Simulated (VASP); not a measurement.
# CuO (F-43m) in VASP: a series of runs

Runs on CuO. Level: r2SCAN. Tasks: single point.

Everything below comes from runs of VASP 6.6.1. Logs are shortened: lines on timing, memory, paths and dates and some standing lists are left out, and cuts for length are marked.

## (1) The cell of the first run

It takes space group F-43m (No. 216, cubic). The conventional cell has a = 4.450 Å, b = 4.450 Å, c = 4.450 Å, α = 90.00°, β = 90.00°, γ = 90.00°. Cu (site symmetry -43m) has 4 O at 1.93 Å within 2.6 Å. Within 2.6 Å of O (site symmetry -43m) lie 4 Cu at 1.93 Å.

## (2) Single point, r2SCAN, collinear spin

The input, POSCAR:

```
CuO
1.0
    2.2247724800      2.2247724800      0.0000000000
   -2.2247724800      2.2247724800      0.0000000000
    0.0000000000      0.0000000000      4.4495449700
Cu O
2 2
Direct
    0.0000000000      0.0000000000      0.0000000000
    0.5000000000      0.5000000000      0.5000000000
    0.5000000000      0.0000000000      0.2500000000
    0.0000000000      0.5000000000      0.7500000000
```

The input, INCAR.step1:

```
PREC = Accurate ; ENCUT = 660
ISMEAR = 0 ; SIGMA = 0.0325
LREAL = F ; LASPH = T
NELM = 200 ; ISPIN = 2
MAGMOM = 0.5 0.5 0 0 ; LMAXMIX = 4
NBANDS = 29 ; GGA = PE
ALGO = Normal ; EDIFF = 1E-5
LWAVE = T ; LCHARG = F
GGA_COMPAT = F
```

The input, INCAR.step2:

```
PREC = Accurate ; ENCUT = 660
EDIFF = 1E-6 ; ISMEAR = 0
SIGMA = 0.0325 ; LREAL = F
LASPH = T ; NELM = 200
ALGO = Normal ; ISIF = 2
LWAVE = F ; LCHARG = T
ISPIN = 2 ; MAGMOM = 0.5 0.5 0 0
LORBIT = 11 ; LMAXMIX = 4
METAGGA = R2SCAN ; LMIXTAU = T
LELF = T ; LVHAR = T
NBANDS = 29 ; ISTART = 1
GGA_COMPAT = F
```

The input, KPOINTS:

```
Automatic mesh
0
Gamma
  6 6 4
```

Potentials or basis: VASP PAW PBE potentials, release 64 (Cu, O).

Run with:

```bash
> cat potpaw_PBE.64/Cu/POTCAR potpaw_PBE.64/O/POTCAR > POTCAR
> cp INCAR.step1 INCAR
> mpirun -np 1 vasp_std > vasp.out
> cp INCAR.step2 INCAR
> mpirun -np 1 vasp_std > vasp.out
```

OUTCAR:

```text
PREC = Accurate
   ENCUT = 660
   EDIFF = 1E-6
   ISMEAR = 0
   LREAL = F
   LASPH = T
   NELM = 200
   ISIF = 2
   ISPIN = 2
   LORBIT = 11
   METAGGA = R2SCAN
   ISTART = 1

 ion  position               nearest neighbor table
   1  0.000  0.000  0.000-   3 1.93   4 1.93   4 1.93   3 1.93
   2  0.500  0.500  0.500-   3 1.93   4 1.93   3 1.93   4 1.93
   3  0.500  0.000  0.250-   1 1.93   2 1.93   2 1.93   1 1.93
   4  0.000  0.500  0.750-   1 1.93   2 1.93   1 1.93   2 1.93

  LATTYP: Found a simple tetragonal cell.
 ALAT       =     3.1463034144
 C/A-ratio  =     1.4142135656

  Lattice vectors:

 A1 = (   2.2247724800,   2.2247724800,   0.0000000000)
 A2 = (  -2.2247724800,   2.2247724800,   0.0000000000)
 A3 = (   0.0000000000,   0.0000000000,   4.4495449700)

Analysis of symmetry for initial positions (statically):
=====================================================================
 Subroutine PRICEL returns following result:

  LATTYP: Found a face centered cubic cell.
 ALAT       =     4.4495449650
[... 12 lines left out ...]
 Subroutine GETGRP returns: Found  8 space group operations
 (whereof  8 operations were pure point group operations)
 out of a pool of 16 trial point group operations.

The static configuration has the point symmetry D_2d.

Analysis of symmetry for dynamics (positions and initial velocities):
=====================================================================
 Subroutine PRICEL returns following result:

  LATTYP: Found a face centered cubic cell.
 ALAT       =     4.4495449650
[... 12 lines left out ...]
 Subroutine GETGRP returns: Found  8 space group operations
 (whereof  8 operations were pure point group operations)
 out of a pool of 16 trial point group operations.

The dynamic configuration has the point symmetry D_2d.

Analysis of structural, dynamic, and magnetic symmetry:
=====================================================================
 Subroutine PRICEL returns following result:

  LATTYP: Found a face centered cubic cell.
 ALAT       =     4.4495449650
[... 12 lines left out ...]
 Subroutine GETGRP returns: Found  8 space group operations
 (whereof  8 operations were pure point group operations)
 out of a pool of 16 trial point group operations.

The overall configuration has the point symmetry D_2d.

 Subroutine INISYM returns: Found  8 space group operations
 (whereof  8 operations are pure point group operations),
 and found     2 'primitive' translations

----------------------------------------------------------------------------------------

[... 121 lines left out ...]
   LEPSILON=     F    determine dielectric tensor
   LRPA    =     F    only Hartree local field effects (RPA)
 spin polarized calculation
 Gauss-broadening in eV      SIGMA  =   0.03
  energy-cutoff  :      660.00
  volume of cell :       44.05
 maximum number of plane-waves:      1727
 NGX is ok and might be reduce to    28

 number of electron      33.9999973 magnetization       1.4039200

 Free energy of the ion-electron system (eV)
  ---------------------------------------------------
  ext. energy  EPLUGINS =         0.00000000
  ---------------------------------------------------
  free energy    TOTEN  =       -35.80411234 eV

  energy without entropy =      -35.80222702  energy(sigma->0) =      -35.80316968

 E-fermi :   4.4161     XC(G=0): -12.0233

 val. band max:        4.3867974010   @ k =   0.3333   0.3333   0.2500
 cond. band min:       4.4161103792   @ k =   0.0000   0.0000   0.5000
 fundamental gap:      0.0293129782
 Fermi energy:         4.4160736758

 spin component 1

 k-point     1 :       0.0000    0.0000    0.0000
  band No.  band energies     occupation
      1     -16.2506      1.00000
      2     -15.3745      1.00000
      3      -2.4871      1.00000
      4      -1.3730      1.00000
      5      -1.3555      1.00000
      6      -1.3555      1.00000
[... 757 lines left out ...]
     28      23.2952      0.00000
     29      27.4746      0.00000

 [... further k-points ...]

 spin component 2

 k-point     1 :       0.0000    0.0000    0.0000
  band No.  band energies     occupation
      1     -15.7811      1.00000
      2     -14.8408      1.00000
      3      -2.1528      1.00000
      4      -0.7843      1.00000
      5      -0.7843      1.00000
      6      -0.7765      1.00000
[... 757 lines left out ...]
     28      23.4272      0.00000
     29      27.6524      0.00000

 [... further k-points ...]

------------------------ aborting loop because EDIFF is reached ----------------------------------------

  FORCE on cell =-STRESS in cart. coord.  units (eV):
  Direction    XX          YY          ZZ          XY          YZ          ZX
  --------------------------------------------------------------------------------------
  -------------------------------------------------------------------------------------
  Total        0.8371999      0.8371999      0.7596482      0.0000000      0.0000000      0.0000000
  in kB       30.4524993     30.4524993     27.6316169      0.0000000      0.0000000      0.0000000
  external PRESSURE =      29.5122052 kB  Pullay stress =       0.0000000 kB

 VOLUME and BASIS-vectors are now :
 -----------------------------------------------------------------------------
  energy-cutoff  :      660.00
  volume of cell :       44.05
      direct lattice vectors                 reciprocal lattice vectors
     2.224772480  2.224772480  0.000000000     0.224742082  0.224742082  0.000000000
    -2.224772480  2.224772480  0.000000000    -0.224742082  0.224742082  0.000000000
     0.000000000  0.000000000  4.449544970     0.000000000  0.000000000  0.224742082

 POSITION                                       TOTAL-FORCE (eV/Angst)
 -----------------------------------------------------------------------------------
      0.00000      0.00000      0.00000        -0.000000      0.000000      0.000000
      0.00000      2.22477      2.22477        -0.000000     -0.000000      0.000000
      1.11239      1.11239      1.11239         0.000000      0.000000     -0.000000
     -1.11239      1.11239      3.33716         0.000000      0.000000     -0.000000
 -----------------------------------------------------------------------------------
    total drift:                               -0.000000      0.000000      0.000000

  FREE ENERGIE OF THE ION-ELECTRON SYSTEM (eV)
  ---------------------------------------------------
  free  energy   TOTEN  =       -35.8041123389 eV

  energy  without entropy=      -35.8022270201  energy(sigma->0) =      -35.80316968

 total charge

# of ion       s       p       d       tot
------------------------------------------
    1        0.370   0.458   9.131   9.959
    2        0.370   0.458   9.131   9.959
    3        1.562   3.439   0.000   5.001
    4        1.562   3.439   0.000   5.001
--------------------------------------------------
tot          3.864   7.794  18.261  29.920

 magnetization (x)

# of ion       s       p       d       tot
------------------------------------------
    1       -0.007   0.010   0.445   0.448
    2       -0.007   0.010   0.445   0.448
    3        0.008   0.231   0.000   0.239
    4        0.008   0.231   0.000   0.239
--------------------------------------------------
tot          0.001   0.483   0.890   1.373
```

OUTCAR.step1:

```text
PREC = Accurate
   ENCUT = 660
   ISMEAR = 0
   LREAL = F
[... 1813 lines left out ...]
      0.00000      0.00000      0.00000         0.000000     -0.000000     -0.000000
      0.00000      2.22477      2.22477        -0.000000     -0.000000      0.000000
      1.11239      1.11239      1.11239         0.000000      0.000000     -0.000000
     -1.11239      1.11239      3.33716        -0.000000      0.000000      0.000000
 -----------------------------------------------------------------------------------
    total drift:                               -0.000000      0.000000      0.000000

  FREE ENERGIE OF THE ION-ELECTRON SYSTEM (eV)
  ---------------------------------------------------
  free  energy   TOTEN  =       -19.0512091316 eV

  energy  without entropy=      -19.0483871281  energy(sigma->0) =      -19.04979813
```

Run time: 13 min. Hardware: 1 thread of Oxide Virtual Turin-like, shared host; peak memory 0.22 GiB.

What came out:

* Free energy: -35.8041 eV
* Pressure: 3.0 GPa
* Net moment: 1.40 μB per cell
* Site moments: Cu +0.45; O +0.24 μB
* Valence electrons inside the program's atomic spheres: Cu 9.96; O 5.00

Caveat: the PAW data sets were made with another functional, which shifts forces and pressure a little; semilocal functionals often make such compounds metallic where correlation or magnetic order opens a gap, which also shifts bond lengths. With open d or f shells a metallic result of r2SCAN can be an artefact of self-interaction; +U or a hybrid may open a gap.

[end of part 1 of 2]
